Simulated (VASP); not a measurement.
Crystal: Ca2RuO3.

```
Ca Ru O
1.0
     3.42974   -0.04433    0.04246
    -0.07679    5.82883   -0.02731
     0.09405   -0.03492    7.56903
Ca Ru O
4 2 6
Direct
  0.99392 0.34088 0.30163
  0.51386 0.82614 0.30926
  0.47390 0.16865 0.69217
  0.02447 0.66345 0.68775
  0.00223 0.01034 0.99980
  0.48866 0.50048 0.99469
  0.01290 0.34316 0.87008
  0.48555 0.83380 0.87485
  0.49980 0.16837 0.12937
  0.00791 0.65729 0.12766
  0.50497 0.49738 0.50526
  0.99183 0.99007 0.50748
```

| Item | Value |
| --- | --- |
| Program | VASP 6.6.1 |
| Task | relaxation of cell and atoms |
| Functional | PBE |
| Potentials or basis | VASP PAW PBE potentials, release 64 (Ca_sv, Ru_pv, O) |
| Cutoff | 600 eV |
| k mesh | 4 × 2 × 2 |
| Occupations | gaussian, width 0.1 eV |
| Spin | no spin polarisation |

At the start: pressure -1.8 GPa; volume 12.61 Å³/atom.

Problem. How do energy, volume and symmetry change on relaxing?

Solution. Over 12 steps the energy falls by 34.2 meV/atom and the volume is 12.34 Å³/atom (-2.1 %); space group P1 (No. 1, to 0.1 Å) before, P-3m1 (No. 164, to 0.1 Å).

Step by step:
| step | energy change (eV) | largest force (eV/Å) | pressure (GPa) | volume (Å³) |
| --- | --- | --- | --- | --- |
| 1 | 0.0000 | 1.2593 | -1.81 | 151.26 |
| 2 | -0.3318 | 0.4271 | 0.30 | 148.14 |
| 3 | -0.3393 | 0.6395 | 0.81 | 147.61 |
| 4 | -0.3897 | 0.2385 | -0.35 | 148.52 |
| 5 | -0.3919 | 0.2117 | -0.61 | 148.74 |
| 6 | -0.4033 | 0.0994 | 0.23 | 147.86 |
| 7 | -0.4037 | 0.1218 | 0.43 | 147.66 |
| 8 | -0.4081 | 0.0939 | -0.07 | 148.15 |
| 9 | -0.4084 | 0.0984 | -0.24 | 148.32 |
| 10 | -0.4097 | 0.0448 | 0.08 | 148.00 |
| 11 | -0.4097 | 0.0444 | 0.07 | 148.02 |
| 12 | -0.4101 | 0.0196 | 0.00 | 148.08 |

Final structure:
```xyz
12
Lattice="3.3788 -0.0005 0.0002 -0.0009 5.8535 0.0003 0.0002 0.0006 7.4874" Properties=species:S:1:pos:R:3 pbc="T T T"
Ca    0.0013    1.9504    2.3385
Ca    1.6879    4.8769    2.3380
Ca    1.6894    0.9733    5.1504
Ca    3.3776    3.8997    5.1512
Ru    3.3789    0.0027    7.4874
Ru    1.6882    2.9288    0.0008
O     3.3783    1.9529    6.5389
O     1.6885    4.8789    6.5376
O     1.6902    0.9783    0.9488
O     3.3776    3.9047    0.9495
O     1.6907    2.9227    3.7437
O    -0.0007    5.8516    3.7432
```

Caveat: the k points lie up to 0.54 Å⁻¹ apart in the final cell.

The PBE cell relaxation behind this (12 atoms in its input) took 12 min of wall time on one MPI rank of Intel Xeon 6975P-C (Granite Rapids). Command: `mpirun -np 1 vasp_std > vasp.out`. The host was shared with other jobs, which can slow a run.
